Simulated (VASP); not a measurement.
# Co (P6_3/mmc) in VASP: single point with PBE

Aim: the single point of Co with PBE.

Program: VASP 6.6.1. These are calculated values, not measurements. Logs are shortened: lines on timing, memory, paths and dates and some standing lists are left out, and cuts for length are marked.

### 1 The cell of the first run

It takes space group P6_3/mmc (No. 194, hexagonal). The conventional cell has a = 2.508 Å, b = 2.508 Å, c = 4.070 Å, α = 90.00°, β = 90.00°, γ = 120.00°. Co (site symmetry -6m2) has 12 Co at 2.50 to 2.51 Å within 3.3 Å.

### 2 Single point, PBE, non-collinear spin, typed start

The input, INCAR:

```
SYSTEM = Co
PREC = Accurate
ENCUT = 600
EDIFF = 1E-6
ISMEAR = 0
SIGMA = 0.1
LREAL = .FALSE.
LASPH = .TRUE.
NELM = 200
ALGO = Normal
ISIF = 2
LWAVE = .FALSE.
LCHARG = .FALSE.
LNONCOLLINEAR = .TRUE.
MAGMOM = 1.779 0 0.271 -1.779 0 0.271
LORBIT = 11
LMAXMIX = 4
GGA = PE
NBANDS = 30
GGA_COMPAT = .FALSE.
```

The input, KPOINTS:

```
Automatic mesh
0
G
  4 4 2
  0 0 0
```

The input, POSCAR:

```
Co
1.0
    2.5075798876      0.0000000000      0.0000000000
   -1.2537899438      2.1716278844      0.0000000000
    0.0000000000      0.0000000000      4.0699411897
Co
2
Direct
    0.3333333330      0.6666666670      0.2500000000
    0.6666666670      0.3333333330      0.7500000000
```

Potentials or basis: VASP PAW PBE potentials, release 64 (Co).

The run is started by

```console
$ cat potpaw_PBE.64/Co/POTCAR > POTCAR
$ mpirun -np 1 vasp_ncl > vasp.out
```

OUTCAR:

```text
SYSTEM = Co
   PREC = Accurate
   ENCUT = 600
   EDIFF = 1E-6
   ISMEAR = 0
   LREAL = .FALSE.
   LASPH = .TRUE.
   NELM = 200
   ISIF = 2
   LNONCOLLINEAR = .TRUE.
   LORBIT = 11
   GGA = PE

 ion  position               nearest neighbor table
   1  0.333  0.667  0.250-   2 2.50   2 2.50   2 2.50   2 2.50   2 2.50   2 2.50
   2  0.667  0.333  0.750-   1 2.50   1 2.50   1 2.50   1 2.50   1 2.50   1 2.50

  LATTYP: Found a hexagonal cell.
 ALAT       =     2.5075798876
 C/A-ratio  =     1.6230554447

  Lattice vectors:

 A1 = (   2.5075798876,   0.0000000000,   0.0000000000)
 A2 = (  -1.2537899438,   2.1716278844,   0.0000000000)
 A3 = (   0.0000000000,   0.0000000000,   4.0699411897)

Analysis of symmetry for initial positions (statically):
=====================================================================
 Subroutine PRICEL returns:
 Original cell was already a primitive cell.

 Routine SETGRP: Setting up the symmetry group for a
 hexagonal supercell.

 Subroutine GETGRP returns: Found 24 space group operations
 (whereof 12 operations were pure point group operations)
 out of a pool of 24 trial point group operations.

The static configuration has the point symmetry D_3d.
 The point group associated with its full space group is D_6h.

Analysis of symmetry for dynamics (positions and initial velocities):
=====================================================================
 Subroutine PRICEL returns:
 Original cell was already a primitive cell.

 Routine SETGRP: Setting up the symmetry group for a
 hexagonal supercell.

 Subroutine GETGRP returns: Found 24 space group operations
 (whereof 12 operations were pure point group operations)
 out of a pool of 24 trial point group operations.

The dynamic configuration has the point symmetry D_3d.
 The point group associated with its full space group is D_6h.

Analysis of structural, dynamic, and magnetic symmetry:
=====================================================================
 Subroutine PRICEL returns:
 Original cell was already a primitive cell.

 Routine SETGRP: Setting up the symmetry group for a
 hexagonal supercell.

 Subroutine GETGRP returns: Found  2 space group operations
 (whereof  1 operations were pure point group operations)
 out of a pool of 24 trial point group operations.

The overall configuration has the point symmetry C_1 .
 The point group associated with its full space group is C_2 .

 Subroutine INISYM returns: Found  2 space group operations
 (whereof  1 operations are pure point group operations),
 and found     1 'primitive' translations

----------------------------------------------------------------------------------------

                                     Primitive cell

  volume of cell :      22.1630

  direct lattice vectors                    reciprocal lattice vectors
     2.507579888  0.000000000  0.000000000     0.398790884  0.230242024  0.000000000
    -1.253789944  2.171627884  0.000000000     0.000000000  0.460484048  0.000000000
     0.000000000  0.000000000  4.069941190     0.000000000  0.000000000  0.245703796

  length of vectors
     2.507579888  2.507579887  4.069941190     0.460484048  0.460484048  0.245703796

  position of ions in fractional coordinates (direct lattice)
     0.333333333  0.666666667  0.250000000
     0.666666667  0.333333333  0.750000000

  ion indices of the primitive-cell ions
   primitive index   ion index
                 1           1
                 2           2

----------------------------------------------------------------------------------------

 KPOINTS: Automatic mesh

Automatic generation of k-mesh.
 Grid dimensions read from file:
 generate k-points for:    4    4    2

 Generating k-lattice:

  Cartesian coordinates                     Fractional coordinates (reciprocal lattice)
     0.099697721  0.057560506  0.000000000     0.250000000  0.000000000  0.000000000
     0.000000000  0.115121012  0.000000000     0.000000000  0.250000000  0.000000000
     0.000000000  0.000000000  0.122851898     0.000000000  0.000000000  0.500000000

  Length of vectors
     0.115121012  0.115121012  0.122851898

  Shift w.r.t. Gamma in fractional coordinates (k-lattice)
     0.000000000  0.000000000  0.000000000

 Subroutine IBZKPT returns following result:
 ===========================================

 Found     20 irreducible k-points:

 Following reciprocal coordinates:
            Coordinates               Weight
  0.000000  0.000000  0.000000      1.000000
  0.250000  0.000000  0.000000      2.000000
  0.000000  0.250000  0.000000      2.000000
 -0.250000  0.250000  0.000000      2.000000
  0.500000  0.000000  0.000000      1.000000
  0.000000  0.500000  0.000000      1.000000
[... 12 lines left out ...]
 -0.250000  0.500000  0.500000      2.000000
  0.500000  0.250000  0.500000      2.000000
   k-points           NKPTS =     20   k-points in BZ     NKDIM =     20   number of bands    NBANDS=     30
   number of dos      NEDOS =    301   number of ions     NIONS =      2
   total plane-waves  NPLWV =  14400
   dimension x,y,z NGX =    20 NGY =   20 NGZ =   36
   dimension x,y,z NGXF=    40 NGYF=   40 NGZF=   72
   ions per type =               2
   NGX,Y,Z   is equivalent  to a cutoff of  13.26, 13.26, 14.71 a.u.
   NGXF,Y,Z  is equivalent  to a cutoff of  26.52, 26.52, 29.41 a.u.
 SYSTEM =  Co
   PREC   = accura    normal or accurate (medium, high low for compatibility)
   ISTART =      0    job   : 0-new  1-cont  2-samecut
   ICHARG =      2    charge: 1-file 2-atom 10-const
   ISPIN  =      1    spin polarized calculation?
   LNONCOLLINEAR =      T non collinear calculations
   LSORBIT =      F    spin-orbit coupling
   LASPH  =      T    aspherical Exc in radial PAW
   ENCUT  =  600.0 eV  44.10 Ry    6.64 a.u.   5.01  5.01  8.13*2*pi/ulx,y,z
   NELM   =    200;   NELMIN=  2; NELMDL= -5     # of ELM steps
   EDIFF  = 0.1E-05   stopping-criterion for ELM
   LREAL  =      F    real-space projection
   EDIFFG = 0.1E-04   stopping-criterion for IOM
   NSW    =      0    number of steps for IOM
   IBRION =     -1    ionic relax: 0-MD 1-quasi-New 2-CG
   NFREE  =      0    steps in history (QN), initial steepest desc. (CG)
   ISIF   =      2    stress and relaxation
   ISYM   =      2    0-nonsym 1-usesym 2-fastsym
   POTIM  = 0.5000    time-step for ionic-motion
   TEBEG  =    0.0;   TEEND  =   0.0 temperature during run
   PSTRESS=    0.0 pullay stress
   NELECT =      18.0000    total number of electrons
   NUPDOWN=      -1.0000    fix difference up-down
   EMIN   =  10.00;   EMAX   =-10.00  energy-range for DOS
   EFERMI =   0.00;   METHOD = LEGACY
   ISMEAR =     0;   SIGMA  =   0.10  broadening in eV -4-tet -1-fermi 0-gaus
   EFERMI_NEDOS =   21; number of points for ismear=-14 and -15
   IALGO  =     38    algorithm
   IMIX   =      4    mixing-type and parameters
     AMIX     =   0.40;   BMIX     =  1.00
     AMIX_MAG =   1.60;   BMIX_MAG =  1.00
  volume/ion in A,a.u.               =      11.08        74.78
  Fermi-wavevector in a.u.,A,eV,Ry     =   1.527412  2.886390 31.742225  2.332988
  Thomas-Fermi vector in A             =   2.635312
   LORBIT       =     11    0 simple, 1 ext, 2 COOP (PROOUT), +10 PAW based schemes
   GGA     = PE    functional components
   LHFCALC =     F    Hartree Fock is set to
   AEXX    =    0.0000 exact exchange contribution
   IVDW    =     0    specifies the selected vdW correction
   LEPSILON=     F    determine dielectric tensor
   LRPA    =     F    only Hartree local field effects (RPA)
 Gauss-broadening in eV      SIGMA  =   0.10
  energy-cutoff  :      600.00
  volume of cell :       22.16
 maximum number of plane-waves:      1498
   NGX =  9   NGY =  9   NGZ = 17

 number of electron      17.9999999 magnetization      -0.0000000     -0.0000000     -0.0163139

 number of electron      17.9999999 magnetization       0.0000000      0.0000000      0.0030697

 number of electron      17.9999999 magnetization      -0.0000000      0.0000000      0.0004499

 number of electron      17.9999999 magnetization      -0.0000000     -0.0000000      0.0004499

 Free energy of the ion-electron system (eV)
  ---------------------------------------------------
  ext. energy  EPLUGINS =         0.00000000
  ---------------------------------------------------
  free energy    TOTEN  =       -13.70862442 eV

  energy without entropy =      -13.68447707  energy(sigma->0) =      -13.69655075

 E-fermi :   9.9814     XC(G=0): -13.2938

 val. band max:        9.9414911237   @ k =   0.0000   0.0000   0.0000
 cond. band min:       9.9977605780   @ k =   0.2500   0.2500   0.0000
 fundamental gap:      0.0562694543
 Fermi energy:         9.9813700848

 k-point     1 :       0.0000    0.0000    0.0000
  band No.  band energies     occupation
      1       1.1607      1.00000
      2       1.1611      1.00000
      3       5.3645      1.00000
      4       5.3647      1.00000
      5       8.0899      1.00000
      6       8.0899      1.00000
[... 22 lines left out ...]
     29      34.3347      0.00000
     30      34.3347      0.00000

 k-point     2 :       0.2500    0.0000    0.0000
  band No.  band energies     occupation
      1       3.1702      1.00000
      2       3.1706      1.00000
      3       6.2445      1.00000
      4       6.2447      1.00000
      5       7.0430      1.00000
      6       7.0431      1.00000
[... 22 lines left out ...]
     29      27.8045      0.00000
     30      27.8048      0.00000

 k-point     3 :       0.0000    0.2500    0.0000
  band No.  band energies     occupation
      1       3.1702      1.00000
      2       3.1706      1.00000
      3       6.2445      1.00000
      4       6.2447      1.00000
      5       7.0430      1.00000
      6       7.0431      1.00000
[... 22 lines left out ...]
     29      27.8045      0.00000
     30      27.8048      0.00000

 k-point     4 :      -0.2500    0.2500    0.0000
  band No.  band energies     occupation
      1       3.1702      1.00000
      2       3.1706      1.00000
      3       6.2445      1.00000
      4       6.2447      1.00000
      5       7.0430      1.00000
      6       7.0431      1.00000
[... 22 lines left out ...]
     29      27.8045      0.00000
     30      27.8048      0.00000

 k-point     5 :       0.5000    0.0000    0.0000
  band No.  band energies     occupation
      1       5.7364      1.00000
      2       5.7366      1.00000
      3       5.8768      1.00000
      4       5.8770      1.00000
      5       6.1557      1.00000
      6       6.1558      1.00000
[... 22 lines left out ...]
     29      22.6801      0.00000
     30      22.6804      0.00000
[... 394 lines left out ...]
     29      28.1690      0.00000
     30      28.1691      0.00000

 k-point    18 :       0.2500    0.2500    0.5000
  band No.  band energies     occupation
      1       6.1480      1.00000
      2       6.1480      1.00000
      3       6.1494      1.00000
      4       6.1494      1.00000
      5       7.2769      1.00000
      6       7.2769      1.00000
[... 22 lines left out ...]
     29      21.4764      0.00000
     30      21.4764      0.00000

 k-point    19 :      -0.2500    0.5000    0.5000
  band No.  band energies     occupation
      1       6.1480      1.00000
      2       6.1480      1.00000
      3       6.1494      1.00000
      4       6.1494      1.00000
      5       7.2769      1.00000
      6       7.2769      1.00000
[... 22 lines left out ...]
     29      21.4764      0.00000
     30      21.4764      0.00000

 k-point    20 :       0.5000    0.2500    0.5000
  band No.  band energies     occupation
      1       6.1480      1.00000
      2       6.1480      1.00000
      3       6.1494      1.00000
      4       6.1494      1.00000
      5       7.2769      1.00000
      6       7.2769      1.00000
[... 22 lines left out ...]
     29      21.4764      0.00000
     30      21.4764      0.00000

------------------------ aborting loop because EDIFF is reached ----------------------------------------

  FORCE on cell =-STRESS in cart. coord.  units (eV):
  Direction    XX          YY          ZZ          XY          YZ          ZX
  --------------------------------------------------------------------------------------
  -------------------------------------------------------------------------------------
  Total       -2.7885153     -2.7885276     -1.6834555     -0.0000136      0.0000000      0.0000000
  in kB     -201.5836425   -201.5845360   -121.6981295     -0.0009801      0.0000000      0.0000000
  external PRESSURE =    -174.9554360 kB  Pullay stress =       0.0000000 kB

 VOLUME and BASIS-vectors are now :
 -----------------------------------------------------------------------------
  energy-cutoff  :      600.00
  volume of cell :       22.16
      direct lattice vectors                 reciprocal lattice vectors
     2.507579888  0.000000000  0.000000000     0.398790884  0.230242024  0.000000000
    -1.253789944  2.171627884  0.000000000     0.000000000  0.460484048  0.000000000
     0.000000000  0.000000000  4.069941190     0.000000000  0.000000000  0.245703796

 POSITION                                       TOTAL-FORCE (eV/Angst)
 -----------------------------------------------------------------------------------
     -0.00000      1.44775      1.01749        -0.000000      0.000002      0.000000
      1.25379      0.72388      3.05246         0.000000     -0.000002      0.000000
 -----------------------------------------------------------------------------------
    total drift:                               -0.000000      0.000000      0.000002

  FREE ENERGIE OF THE ION-ELECTRON SYSTEM (eV)
  ---------------------------------------------------
  free  energy   TOTEN  =       -13.7086244236 eV

  energy  without entropy=      -13.6844770711  energy(sigma->0) =      -13.69655075

 total charge

# of ion       s       p       d       tot
------------------------------------------
    1        0.469   0.489   7.274   8.233
    2        0.469   0.489   7.274   8.233
--------------------------------------------------
tot          0.939   0.978  14.549  16.466

 magnetization (x)

# of ion       s       p       d       tot
------------------------------------------
    1       -0.000  -0.000   0.003   0.003
    2        0.000   0.000  -0.003  -0.003
--------------------------------------------------
tot          0.000   0.000   0.000   0.000

 magnetization (y)

# of ion       s       p       d       tot
------------------------------------------
    1        0.000   0.000  -0.000  -0.000
    2       -0.000  -0.000   0.000   0.000
--------------------------------------------------
tot          0.000   0.000   0.000   0.000

 magnetization (z)

# of ion       s       p       d       tot
------------------------------------------
    1        0.000   0.000  -0.000  -0.000
    2        0.000   0.000  -0.000  -0.000
--------------------------------------------------
tot          0.000   0.000  -0.000  -0.000
```

Run time: 2 min. Hardware: 1 thread of Intel Xeon 8481C, shared host; peak memory 0.22 GiB.

What came out:

```
Free energy                                           : -13.7086 eV
Pressure                                              : -17.5 GPa
Band gap on the k mesh                                : zero (bands 18 and 19 overlap by 0.91 eV)
Net moment                                            : 0.00 μB per cell
Valence electrons inside the program's atomic spheres : Co 8.23
```

Stress tensor (GPa, compression positive):
```
-20.16   0.00   0.00
  0.00 -20.16   0.00
  0.00   0.00 -12.17
```

Levels at points of the mesh, in eV from the Fermi level:
```csv
k point,band 14,band 15,band 16,band 17,band 18,band 19
"(0.00, 0.00, 0.00)",-1.50,-1.14,-1.14,-1.14,-1.14,-0.18
"(0.50, 0.00, 0.00)",-1.49,0.11,0.11,0.18,0.18,0.26
"(0.00, 0.50, 0.00)",-1.49,0.11,0.11,0.18,0.18,0.26
"(0.50, 0.50, 0.00)",-1.49,0.11,0.11,0.18,0.18,0.26
"(0.00, 0.00, 0.50)",-1.89,-1.89,-1.89,-0.35,-0.35,-0.35
"(0.50, 0.00, 0.50)",-0.44,-0.44,-0.44,0.20,0.20,0.21
"(0.00, 0.50, 0.50)",-0.44,-0.44,-0.44,0.20,0.20,0.21
"(0.50, 0.50, 0.50)",-0.44,-0.44,-0.44,0.20,0.20,0.21
```

Moments on the atoms (μB; x, y, z):
```
Co  0.00 0.00 0.00
Co  0.00 0.00 0.00
```

Caveat: the k points lie up to 0.77 Å⁻¹ apart, too coarse for converged energies and pressures of a metal.

The gap in the log of VASP goes by the Fermi energy; the results here count the filled bands.